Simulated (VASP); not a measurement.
# In2BiP (P3m1) in VASP: a series of runs

In2BiP is run at these levels: PBE; tasks: single point.

Program: VASP 6.6.1. These are calculated values, not measurements. Logs are shortened: lines on timing, memory, paths and dates and some standing lists are left out, and cuts for length are marked.

### Step 1. The cell of the first run

Symmetry: P3m1, No. 156, trigonal system. Conventional cell: a = 4.500 Å, b = 4.500 Å, c = 7.495 Å, α = 90.00°, β = 90.00°, γ = 120.00°. In (site symmetry 3m) has 3 P at 2.69 Å and 1 Bi at 2.97 Å within 3.5 Å. In (site symmetry 3m) has 1 P at 2.59 Å and 3 Bi at 2.87 Å within 3.4 Å. Within 3.8 Å of Bi (site symmetry 3m) lie 4 In at 2.87 to 2.97 Å. P (site symmetry 3m) has 4 In at 2.59 to 2.69 Å within 3.4 Å.

### Step 2. Single point, PBE

INCAR reads:

```
ALGO = Normal
EDIFF = 1E-7
ENCUT = 520
GGA = PE
ISIF = 2
ISMEAR = 0
LASPH = True
LCHARG = False
LREAL = False
LWAVE = False
NBANDS = 31
NELM = 100
PREC = Accurate
SIGMA = 0.1
```

KPOINTS reads:

```
k-points
0
Gamma
  12 12 6
```

POSCAR reads:

```
In2BiP
1.0
    4.4998448634      0.0000000000      0.0000000000
   -2.2499224317      3.8969799648      0.0000000000
    0.0000000000      0.0000000000      7.4947314177
In Bi P
2 1 1
Direct
    0.0000000000      0.0000000000      0.4715003773
    0.6666666667      0.3333333333      0.0322245141
    0.0000000000      0.0000000000      0.8680411184
    0.6666666667      0.3333333333      0.3782359901
```

Potentials or basis: VASP PAW PBE potentials, release 64 (In_d, Bi_d, P).

Launch:

```
cat potpaw_PBE.64/In_d/POTCAR potpaw_PBE.64/Bi_d/POTCAR potpaw_PBE.64/P/POTCAR > POTCAR
mpirun -np 1 vasp_std > vasp.out
```

OUTCAR:

```text
EDIFF = 1E-7
   ENCUT = 520
   GGA = PE
   ISIF = 2
   ISMEAR = 0
   LASPH = True
   LREAL = False
   NELM = 100
   PREC = Accurate

 ion  position               nearest neighbor table
   1  0.000  0.000  0.472-   4 2.69   4 2.69   4 2.69   3 2.97
   2  0.667  0.333  0.032-   4 2.59   3 2.87   3 2.87   3 2.87
   3  0.000  0.000  0.868-   2 2.87   2 2.87   2 2.87   1 2.97
   4  0.667  0.333  0.378-   2 2.59   1 2.69   1 2.69   1 2.69

  LATTYP: Found a hexagonal cell.
 ALAT       =     4.4998448634
 C/A-ratio  =     1.6655532902

  Lattice vectors:

 A1 = (   4.4998448634,   0.0000000000,   0.0000000000)
 A2 = (  -2.2499224317,   3.8969799648,   0.0000000000)
 A3 = (   0.0000000000,   0.0000000000,   7.4947314177)

Analysis of symmetry for initial positions (statically):
=====================================================================
 Subroutine PRICEL returns:
 Original cell was already a primitive cell.

 Routine SETGRP: Setting up the symmetry group for a
 hexagonal supercell.

 Subroutine GETGRP returns: Found  6 space group operations
 (whereof  6 operations were pure point group operations)
 out of a pool of 24 trial point group operations.

The static configuration has the point symmetry C_3v.

Analysis of symmetry for dynamics (positions and initial velocities):
=====================================================================
 Subroutine PRICEL returns:
 Original cell was already a primitive cell.

 Routine SETGRP: Setting up the symmetry group for a
 hexagonal supercell.

 Subroutine GETGRP returns: Found  6 space group operations
 (whereof  6 operations were pure point group operations)
 out of a pool of 24 trial point group operations.

The dynamic configuration has the point symmetry C_3v.

 Subroutine INISYM returns: Found  6 space group operations
 (whereof  6 operations are pure point group operations),
 and found     1 'primitive' translations

----------------------------------------------------------------------------------------

                                     Primitive cell

  volume of cell :     131.4262

  direct lattice vectors                    reciprocal lattice vectors
     4.499844863  0.000000000  0.000000000     0.222229884  0.128304483  0.000000000
    -2.249922432  3.896979965  0.000000000     0.000000000  0.256608966  0.000000000
     0.000000000  0.000000000  7.494731418     0.000000000  0.000000000  0.133427063

[... 86 lines left out ...]
   NELM   =    100;   NELMIN=  2; NELMDL= -5     # of ELM steps
   EDIFF  = 0.1E-06   stopping-criterion for ELM
   LREAL  =      F    real-space projection
   EDIFFG = 0.1E-05   stopping-criterion for IOM
   NSW    =      0    number of steps for IOM
   IBRION =     -1    ionic relax: 0-MD 1-quasi-New 2-CG
   NFREE  =      0    steps in history (QN), initial steepest desc. (CG)
   ISIF   =      2    stress and relaxation
   ISYM   =      2    0-nonsym 1-usesym 2-fastsym
   POTIM  = 0.5000    time-step for ionic-motion
   TEBEG  =    0.0;   TEEND  =   0.0 temperature during run
   PSTRESS=    0.0 pullay stress
   NELECT =      46.0000    total number of electrons
   NUPDOWN=      -1.0000    fix difference up-down
   EMIN   =  10.00;   EMAX   =-10.00  energy-range for DOS
   EFERMI =   0.00;   METHOD = LEGACY
   ISMEAR =     0;   SIGMA  =   0.10  broadening in eV -4-tet -1-fermi 0-gaus
   EFERMI_NEDOS =   21; number of points for ismear=-14 and -15
   IALGO  =     38    algorithm
   IMIX   =      4    mixing-type and parameters
     AMIX     =   0.40;   BMIX     =  1.00
     AMIX_MAG =   1.60;   BMIX_MAG =  1.00
  volume/ion in A,a.u.               =      32.86       221.73
  Fermi-wavevector in a.u.,A,eV,Ry     =   1.153719  2.180213 18.110284  1.331068
  Thomas-Fermi vector in A             =   2.290361
   LORBIT       =      0    0 simple, 1 ext, 2 COOP (PROOUT), +10 PAW based schemes
   GGA     = PE    functional components
   LHFCALC =     F    Hartree Fock is set to
   AEXX    =    0.0000 exact exchange contribution
   IVDW    =     0    specifies the selected vdW correction
   LEPSILON=     F    determine dielectric tensor
   LRPA    =     F    only Hartree local field effects (RPA)
 non-spin polarized calculation
 Gauss-broadening in eV      SIGMA  =   0.10
  energy-cutoff  :      520.00
  volume of cell :      131.43
 maximum number of plane-waves:      3604
 NGX is ok and might be reduce to    36
   NGX = 17   NGY = 17   NGZ = 27

 number of electron      45.9999997 magnetization

 Free energy of the ion-electron system (eV)
  ---------------------------------------------------
  ext. energy  EPLUGINS =         0.00000000
  ---------------------------------------------------
  free energy    TOTEN  =       -14.44382731 eV

  energy without entropy =      -14.44067384  energy(sigma->0) =      -14.44225057

 E-fermi :   4.9027     XC(G=0):  -8.6924

 val. band max:        4.8581982081   @ k =   0.0833   0.0000   0.3333
 cond. band min:       4.9178602025   @ k =   0.0833   0.0000   0.3333
 fundamental gap:      0.0596619944
 Fermi energy:         4.9026614280

 k-point     1 :       0.0000    0.0000    0.0000
  band No.  band energies     occupation
      1     -17.5054      2.00000
      2     -17.5049      2.00000
      3     -17.5049      2.00000
      4     -17.4681      2.00000
      5     -17.4681      2.00000
      6     -10.1879      2.00000
[... 805 lines left out ...]
     30       9.6872      0.00000
     31      10.5030      0.00000

 [... further k-points ...]

------------------------ aborting loop because EDIFF is reached ----------------------------------------

  FORCE on cell =-STRESS in cart. coord.  units (eV):
  Direction    XX          YY          ZZ          XY          YZ          ZX
  --------------------------------------------------------------------------------------
  -------------------------------------------------------------------------------------
  Total       -0.0283861     -0.0283861     -0.0355007      0.0000000      0.0000000      0.0000000
  in kB       -0.3460464     -0.3460464     -0.4327791      0.0000000      0.0000000      0.0000000
  external PRESSURE =      -0.3749573 kB  Pullay stress =       0.0000000 kB

 VOLUME and BASIS-vectors are now :
 -----------------------------------------------------------------------------
  energy-cutoff  :      520.00
  volume of cell :      131.43
      direct lattice vectors                 reciprocal lattice vectors
     4.499844863  0.000000000  0.000000000     0.222229884  0.128304483  0.000000000
    -2.249922432  3.896979965  0.000000000     0.000000000  0.256608966  0.000000000
     0.000000000  0.000000000  7.494731418     0.000000000  0.000000000  0.133427063

 POSITION                                       TOTAL-FORCE (eV/Angst)
 -----------------------------------------------------------------------------------
      0.00000      0.00000      3.53377        -0.000000     -0.000000     -0.003148
      2.24992      1.29899      0.24151        -0.000000      0.000000      0.000480
      0.00000      0.00000      6.50574         0.000000     -0.000000      0.002436
      2.24992      1.29899      2.83478         0.000000      0.000000      0.000232
 -----------------------------------------------------------------------------------
    total drift:                               -0.000000     -0.000000     -0.000288

  FREE ENERGIE OF THE ION-ELECTRON SYSTEM (eV)
  ---------------------------------------------------
  free  energy   TOTEN  =       -14.4438273112 eV

  energy  without entropy=      -14.4406738385  energy(sigma->0) =      -14.44225057
```

OSZICAR:

```text
N       E                     dE             d eps       ncg     rms          rms(c)
DAV:   1     0.447925067513E+03    0.44793E+03   -0.22261E+04  6200   0.173E+03
DAV:   2     0.332055532282E+02   -0.41472E+03   -0.40323E+03  6221   0.456E+02
DAV:   3    -0.127104985099E+02   -0.45916E+02   -0.45153E+02  7636   0.172E+02
DAV:   4    -0.148056092946E+02   -0.20951E+01   -0.20908E+01  7326   0.392E+01
DAV:   5    -0.149176539721E+02   -0.11204E+00   -0.11204E+00 10344   0.830E+00    0.570E+00
DAV:   6    -0.144623213197E+02    0.45533E+00   -0.91536E-01  8121   0.100E+01    0.316E+00
DAV:   7    -0.144423610107E+02    0.19960E-01   -0.37435E-01  9291   0.383E+00    0.126E+00
DAV:   8    -0.144414331742E+02    0.92784E-03   -0.34904E-02  8889   0.170E+00    0.526E-01
DAV:   9    -0.144430463779E+02   -0.16132E-02   -0.62455E-03  8160   0.557E-01    0.155E-01
DAV:  10    -0.144434482620E+02   -0.40188E-03   -0.77398E-04  8216   0.200E-01    0.935E-02
DAV:  11    -0.144438159456E+02   -0.36768E-03   -0.57387E-04  7701   0.112E-01    0.372E-02
DAV:  12    -0.144438112195E+02    0.47261E-05   -0.66629E-05  8207   0.550E-02    0.259E-02
DAV:  13    -0.144438261823E+02   -0.14963E-04   -0.37266E-05  7013   0.263E-02    0.937E-03
DAV:  14    -0.144438268181E+02   -0.63589E-06   -0.21336E-06  8928   0.112E-02    0.571E-03
DAV:  15    -0.144438270652E+02   -0.24710E-06   -0.24940E-07  6012   0.352E-03    0.354E-03
DAV:  16    -0.144438272804E+02   -0.21520E-06   -0.47239E-07  5718   0.325E-03    0.560E-04
DAV:  17    -0.144438273112E+02   -0.30765E-07   -0.34478E-08  5141   0.153E-03
   1 F= -.14443827E+02 E0= -.14442251E+02  d E =-.315347E-02
```

Wall time 9.5 min (1 thread of Intel Xeon Platinum 8259CL at 2.50GHz (Skylake/Cascade Lake), shared host); peak memory 0.52 GiB.

What came out:

```
Free energy            : -14.4438 eV
Pressure               : 0.0 GPa
Largest force          : 0.003 eV/Å
Band gap on the k mesh : zero (bands 23 and 24 overlap by 0.20 eV)
```

Forces on the atoms (eV/Å):
```
In   0.000  0.000 -0.003
In   0.000  0.000  0.000
Bi   0.000  0.000  0.002
P    0.000  0.000  0.000
```

Levels at points of the mesh, in eV from the Fermi level:
| k point | band 21 | band 22 | band 23 | band 24 | band 25 | band 26 |
| --- | --- | --- | --- | --- | --- | --- |
| (0.00, 0.00, 0.00) | -1.54 | -0.79 | 0.22 | 0.22 | 0.22 | 2.84 |
| (0.50, 0.00, 0.00) | -2.76 | -2.20 | -0.95 | 0.68 | 1.35 | 2.93 |
| (0.00, 0.00, 0.50) | -1.73 | -0.35 | 0.03 | 0.03 | 1.28 | 3.21 |
| (0.50, 0.00, 0.50) | -2.46 | -1.83 | -1.25 | 0.36 | 0.79 | 1.97 |

Caveat: spin-orbit coupling is left out, which moves the levels of the heavy elements.

### Step 3. Single point, PBE

This run uses another cell than the first one, of 30.72 Å³/atom.

INCAR reads:

```
SYSTEM = In2BiP
PREC = Accurate
ENCUT = 500
EDIFF = 1E-6
ISMEAR = 0
SIGMA = 0.1
LREAL = .False.
LASPH = .True.
NELM = 120
ALGO = Normal
ISIF = 2
LWAVE = .False.
LCHARG = .False.
GGA = PE
NBANDS = 31
GGA_COMPAT = .False.
```

KPOINTS reads:

```
regular mesh
0
Gamma
  6 6 4
  0 0 0
```

POSCAR reads:

```
In2BiP
1.0
    4.4217544927      0.0000000000      0.0000000000
   -2.2108772463      3.8293517199      0.0000000000
    0.0000000000      0.0000000000      7.2562269425
In Bi P
2 1 1
Direct
    0.0000000000      0.0000000000      0.5001962500
    0.6666666667      0.3333333333      0.0001962500
    0.0000000000      0.0000000000      0.8748047500
    0.6666666667      0.3333333333      0.3748047500
```

Potentials or basis: VASP PAW PBE potentials, release 64 (In_d, Bi_d, P).

Launch:

```
cat potpaw_PBE.64/In_d/POTCAR potpaw_PBE.64/Bi_d/POTCAR potpaw_PBE.64/P/POTCAR > POTCAR
mpirun -np 1 vasp_std > vasp.out
```

OUTCAR:

```text
SYSTEM = In2BiP
   PREC = Accurate
   ENCUT = 500
   EDIFF = 1E-6
   ISMEAR = 0
   LREAL = .False.
   LASPH = .True.
   NELM = 120
   ISIF = 2
   GGA = PE

 ion  position               nearest neighbor table
   1  0.000  0.000  0.500-   4 2.71   4 2.71   4 2.71   3 2.72
   2  0.667  0.333  0.000-   3 2.71   3 2.71   3 2.71   4 2.72
   3  0.000  0.000  0.875-   2 2.71   2 2.71   2 2.71   1 2.72
   4  0.667  0.333  0.375-   1 2.71   1 2.71   1 2.71   2 2.72

  LATTYP: Found a hexagonal cell.
 ALAT       =     4.4217544927
 C/A-ratio  =     1.6410289071

  Lattice vectors:

 A1 = (   4.4217544927,   0.0000000000,   0.0000000000)
 A2 = (  -2.2108772463,   3.8293517199,   0.0000000000)
 A3 = (   0.0000000000,   0.0000000000,   7.2562269425)

Analysis of symmetry for initial positions (statically):
=====================================================================
 Subroutine PRICEL returns:
 Original cell was already a primitive cell.

 Routine SETGRP: Setting up the symmetry group for a
 hexagonal supercell.

 Subroutine GETGRP returns: Found  6 space group operations
 (whereof  6 operations were pure point group operations)
 out of a pool of 24 trial point group operations.

The static configuration has the point symmetry C_3v.

Analysis of symmetry for dynamics (positions and initial velocities):
=====================================================================
 Subroutine PRICEL returns:
 Original cell was already a primitive cell.

 Routine SETGRP: Setting up the symmetry group for a
 hexagonal supercell.

 Subroutine GETGRP returns: Found  6 space group operations
 (whereof  6 operations were pure point group operations)
 out of a pool of 24 trial point group operations.

The dynamic configuration has the point symmetry C_3v.

 Subroutine INISYM returns: Found  6 space group operations
 (whereof  6 operations are pure point group operations),
 and found     1 'primitive' translations

----------------------------------------------------------------------------------------
[... 116 lines left out ...]
     AMIX_MAG =   1.60;   BMIX_MAG =  1.00
  volume/ion in A,a.u.               =      30.72       207.28
  Fermi-wavevector in a.u.,A,eV,Ry     =   1.179914  2.229715 18.942006  1.392198
  Thomas-Fermi vector in A             =   2.316217
   LORBIT       =      0    0 simple, 1 ext, 2 COOP (PROOUT), +10 PAW based schemes
   GGA     = PE    functional components
   LHFCALC =     F    Hartree Fock is set to
   AEXX    =    0.0000 exact exchange contribution
   IVDW    =     0    specifies the selected vdW correction
   LEPSILON=     F    determine dielectric tensor
   LRPA    =     F    only Hartree local field effects (RPA)
 non-spin polarized calculation
 Gauss-broadening in eV      SIGMA  =   0.10
  energy-cutoff  :      500.00
  volume of cell :      122.87
 maximum number of plane-waves:      3136
   NGX = 17   NGY = 17   NGZ = 27

 number of electron      46.0000007 magnetization

 Free energy of the ion-electron system (eV)
  ---------------------------------------------------
  ext. energy  EPLUGINS =         0.00000000
  ---------------------------------------------------
  free energy    TOTEN  =       -13.91604463 eV

  energy without entropy =      -13.91517577  energy(sigma->0) =      -13.91561020

 E-fermi :   5.3219     XC(G=0):  -8.9651

 val. band max:        5.3190624369   @ k =   0.0000   0.0000   0.0000
 cond. band min:       5.6498959756   @ k =   0.0000   0.0000   0.0000
 fundamental gap:      0.3308335387
 Fermi energy:         5.3218894623

 k-point     1 :       0.0000    0.0000    0.0000
  band No.  band energies     occupation
      1     -17.3628      2.00000
      2     -17.3529      2.00000
      3     -17.3529      2.00000
      4     -17.2940      2.00000
      5     -17.2940      2.00000
      6      -9.5791      2.00000
[... 805 lines left out ...]
     30      11.6116      0.00000
     31      11.6623      0.00000

------------------------ aborting loop because EDIFF is reached ----------------------------------------

  FORCE on cell =-STRESS in cart. coord.  units (eV):
  Direction    XX          YY          ZZ          XY          YZ          ZX
  --------------------------------------------------------------------------------------
  -------------------------------------------------------------------------------------
  Total        3.6136617      3.6136617      3.3277320      0.0000000      0.0000000     -0.0000000
  in kB       47.1223923     47.1223923     43.3938499      0.0000000      0.0000000     -0.0000000
  external PRESSURE =      45.8795449 kB  Pullay stress =       0.0000000 kB

 VOLUME and BASIS-vectors are now :
 -----------------------------------------------------------------------------
  energy-cutoff  :      500.00
  volume of cell :      122.87
      direct lattice vectors                 reciprocal lattice vectors
     4.421754493  0.000000000  0.000000000     0.226154573  0.130570404  0.000000000
    -2.210877246  3.829351720  0.000000000     0.000000000  0.261140807  0.000000000
     0.000000000  0.000000000  7.256226942     0.000000000  0.000000000  0.137812669

 POSITION                                       TOTAL-FORCE (eV/Angst)
 -----------------------------------------------------------------------------------
      0.00000      0.00000      3.62954         0.000000     -0.000000     -1.946063
      2.21088      1.27645      0.00142        -0.000000      0.000000      1.969818
      0.00000      0.00000      6.34778         0.000000      0.000000      0.068000
      2.21088      1.27645      2.71967         0.000000      0.000000     -0.091755
 -----------------------------------------------------------------------------------
    total drift:                               -0.000000      0.000000     -0.000099

  FREE ENERGIE OF THE ION-ELECTRON SYSTEM (eV)
  ---------------------------------------------------
  free  energy   TOTEN  =       -13.9160446276 eV

  energy  without entropy=      -13.9151757683  energy(sigma->0) =      -13.91561020
```

OSZICAR:

```text
N       E                     dE             d eps       ncg     rms          rms(c)
DAV:   1     0.446664585727E+03    0.44666E+03   -0.21895E+04  1488   0.175E+03
DAV:   2     0.335406926918E+02   -0.41312E+03   -0.40151E+03  1495   0.456E+02
DAV:   3    -0.122445689761E+02   -0.45785E+02   -0.45043E+02  1786   0.172E+02
DAV:   4    -0.143281741282E+02   -0.20836E+01   -0.20784E+01  1778   0.391E+01
DAV:   5    -0.144377470978E+02   -0.10957E+00   -0.10957E+00  2452   0.822E+00    0.632E+00
DAV:   6    -0.139324622113E+02    0.50528E+00   -0.99513E-01  1967   0.985E+00    0.350E+00
DAV:   7    -0.139168857087E+02    0.15577E-01   -0.40038E-01  2149   0.362E+00    0.131E+00
DAV:   8    -0.139140005368E+02    0.28852E-02   -0.36378E-02  2061   0.161E+00    0.492E-01
DAV:   9    -0.139152859864E+02   -0.12854E-02   -0.81152E-03  2184   0.747E-01    0.180E-01
DAV:  10    -0.139156951712E+02   -0.40918E-03   -0.97924E-04  2103   0.281E-01    0.104E-01
DAV:  11    -0.139160402562E+02   -0.34509E-03   -0.54874E-04  1806   0.144E-01    0.478E-02
DAV:  12    -0.139160345495E+02    0.57067E-05   -0.57865E-05  2346   0.888E-02    0.234E-02
DAV:  13    -0.139160431955E+02   -0.86460E-05   -0.15547E-05  1619   0.172E-02    0.437E-03
DAV:  14    -0.139160443495E+02   -0.11540E-05   -0.16216E-06  1406   0.116E-02    0.240E-03
DAV:  15    -0.139160446276E+02   -0.27806E-06   -0.43531E-07  1152   0.443E-03
   1 F= -.13916045E+02 E0= -.13915610E+02  d E =-.868859E-03
```

Run time: 93 s. Hardware: 1 thread of Intel Xeon 8481C, shared host; peak memory 0.27 GiB.

Results:

```
Free energy            : -13.9160 eV
Pressure               : 4.6 GPa
Largest force          : 1.970 eV/Å
Band gap on the k mesh : zero (filled and empty bands touch)
```

Forces in eV/Å, atoms in the order of the input:
```
In   0.000  0.000 -1.946
In   0.000  0.000  1.970
Bi   0.000  0.000  0.068
P    0.000  0.000 -0.092
```

Stress tensor (GPa, compression positive):
```
4.71 0.00 0.00
0.00 4.71 0.00
0.00 0.00 4.34
```

Caveat: the cell stands under pressure; spin-orbit coupling is left out, which moves the levels of the heavy elements; forces of over 1 eV/Å act on the atoms, so gaps and moduli don't describe the material at rest.

The gap in the log of VASP goes by the Fermi energy; the results here count the filled bands.